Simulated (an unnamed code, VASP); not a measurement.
# Tl in VASP and in the unnamed code

The input INCAR:

```
PREC = Accurate
ENCUT = 520
EDIFF = 1E-6
ISMEAR = -1
SIGMA = 0.05
LREAL = False
LASPH = True
NELM = 100
ALGO = Fast
ISIF = 2
LWAVE = False
LCHARG = False
GGA = PE
NBANDS = 26
```

File KPOINTS:

```
regular mesh
0
Gamma
  9 9 9
```

POSCAR

```
Tl
1.0
    1.7810518452      1.0282907623      8.2404167867
   -1.7810518452      1.0282907623      8.2404167867
    0.0000000000     -2.0565815246      8.2404167867
Tl
3
Direct
    0.7790593400      0.7790593400      0.7790593400
    0.2209406600      0.2209406600      0.2209406600
    0.0000000000      0.0000000000      0.0000000000
```

input.yaml

```yaml
crystal:
  lattice:
    - [1.7810518452, 1.0282907623, 8.2404167867]
    - [-1.7810518452, 1.0282907623, 8.2404167867]
    - [0.0, -2.0565815246, 8.2404167867]
  atoms:
    - { symbol: Tl, position: [0.77905934, 0.77905934, 0.77905934] }
    - { symbol: Tl, position: [0.22094066, 0.22094066, 0.22094066] }
    - { symbol: Tl, position: [0.0, 0.0, 0.0] }
hamiltonian:
  xc: pbe
  pseudopotentials: { kind: paw }
kpoints:
  mp_grid: { grid: [9, 9, 9] }
scf:
  occupations: { method: fermi_dirac, width: 0.05 }
output:
  forces: true
  stress: true
  eigenvalues: true
  write_density: true
  write_potential: true
  elf: true
  volumetric_format: npy
```

Alike in both runs: task single point; functional PBE; k mesh 9 × 9 × 9; occupations fermi-dirac, width 0.05 eV; no spin polarisation.

```csv
,VASP,unnamed code
version,VASP 6.6.1,unnamed code
potentials or method,"VASP PAW PBE potentials, release 64 (Tl_d)",unnamed-code PAW
plane-wave cutoff (eV),520,420
valence electrons in the cell,39,39
```

|  | VASP | unnamed code | unnamed code less VASP |
| --- | --- | --- | --- |
| gap on the k mesh at the Fermi level (eV) | none | none | - |
| pressure (GPa) | 1.2 | 1.2 | +0.06 |
| traceless stress, the component that is largest in VASP (GPa) | 0.31 | 0.31 | +0.001 |
| rms of the force components (eV/Å) | 0.011 | 0.011 | +0.0001 |

Atom by atom the forces differ by 0.000 eV/Å (rms over components). A gap of «none» marks a metal or a gap that the smearing closes. The functional is the same, so the differences come from potentials, cutoffs and numerics.

Spin-orbit coupling is off throughout.

Time and hardware:

|  | VASP | unnamed code |
| --- | --- | --- |
| wall time | not given | 2.6 s |
| run on | 1 core | 2 threads |
| processor | virtual AMD Turin | Intel Xeon Platinum 8581C (Emerald Rapids) |
| launch command | `mpirun -np 1 vasp_std > vasp.out` | `dft run input.yaml --threads 2 --pin off --max-ram 5120MiB --backend cpu --events-out ev --progress --plain --runs-dir out` |

Each time is that of a single run on a shared host, so it is rough. A time includes anything else that the run computed. The unnamed code was a development build.
